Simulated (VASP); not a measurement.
Runs of VASP 6.6.1 on Ta. The structure is that of space group Im-3m (No. 229), or close to it. The cells are those of the table. 

```tsv
task	level	potentials or basis	spin	cell	cutoff (eV)	gap on the mesh (eV)	pressure (GPa)
electric field gradients	r2SCAN	VASP PAW PBE potentials, release 64 (Ta_pv)	off	a = 2.904 Å, angles 109.5°, 1 atom	440	none	(a)
electric field gradients	LDA	VASP PAW LDA potentials, release 64 (Ta_pv)	non-collinear, zero start, SOC	a = 2.866 Å, angles 109.5°, 1 atom	400	-	-9.5
single point	PBEsol	VASP PAW PBE potentials, release 64 (Ta_pv)	off	a = 2.904 Å, angles 109.5°, 1 atom	500	none	-12.1
single point	PBE	VASP PAW PBE potentials, release 64 (Ta_pv)	off	a = 2.866 Å, angles 109.5°, 1 atom	500	none	1.8
```

Alike in all rows: k mesh 14 × 14 × 14; smearing fermi-dirac 0.05 eV.

**Question.** Estimate the missing entries.

**Answer.** (a) -8.0.

Caveats: the cell stands under tension (at least some runs); spin-orbit coupling is left out, which moves the levels of the heavy elements (at least some runs); the PAW data sets were made with another functional, which shifts forces and pressure a little (at least some runs).

A k mesh can miss the band edges, and rows without SOC leave out spin-orbit coupling on Ta.

A gap of «none» marks levels without a gap at the run's occupations.

Time and hardware: 4 timed runs behind this took 9 to 83 s of wall time each, on one MPI rank of Intel Xeon (Emerald Rapids) or Intel Xeon 8481C. Among them: PBE single point, 9 s; PBEsol single point, 15 s. Launch command of the longest: `mpirun -np 1 vasp_std > vasp.out`. This isn't a like-for-like benchmark. The hosts were shared, so the times are rough.
